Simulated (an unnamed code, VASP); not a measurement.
# One calculation of Zn3CdTe4, two programs

```
Zn Cd Te
1.0
     4.44089    0.00000    0.00000
     0.00000    4.44089    0.00000
     0.00000    0.00000   12.61477
Zn Cd Te
3 1 4
Direct
  0.00000 0.00000 0.75958
  0.50000 0.50000 0.00000
  0.00000 0.00000 0.24042
  0.50000 0.50000 0.50000
  0.50000 0.00000 0.87982
  0.00000 0.50000 0.12018
  0.50000 0.00000 0.35990
  0.00000 0.50000 0.64010
```

Alike in both runs: task single point; functional PBE; k mesh 6 × 6 × 4; occupations gaussian, width 0.02 eV; no spin polarisation.

```csv
,VASP,unnamed code
version,VASP 6.6.1,unnamed code
potentials or method,"VASP PAW PBE potentials, release 64 (Zn, Cd, Te)","scalar-relativistic, plane waves, PAW"
plane-wave cutoff (eV),500,420
valence electrons in the cell,72,120
```

```csv
,VASP,unnamed code,unnamed code less VASP
gap on the k mesh at the Fermi level (eV),0.88,0.88,+0.001
least direct gap on the mesh (eV),0.88,0.88,+0.001
```

VASP's potentials hold 72 valence electrons a cell and the unnamed code's 120, so a difference there can come from the potentials and not from the codes.

Spin-orbit coupling is off throughout.

Run times:

|  | VASP | unnamed code |
| --- | --- | --- |
| wall time | not given | 263 s |
| run on | 1 core | 1 thread |
| processor | virtual AMD Turin | Intel Xeon Platinum 8259CL (Skylake/Cascade Lake) |
| launch command | `mpirun -np 1 vasp_std > vasp.out` | `dft run input.yaml --threads 1 --pin off --max-ram 2560MiB --backend cpu --events-out ev --progress --plain --runs-dir out` |

Each time is that of a single run on a host shared with other jobs, which can slow it. A run may also have computed things that aren't shown. The unnamed code was a development build.
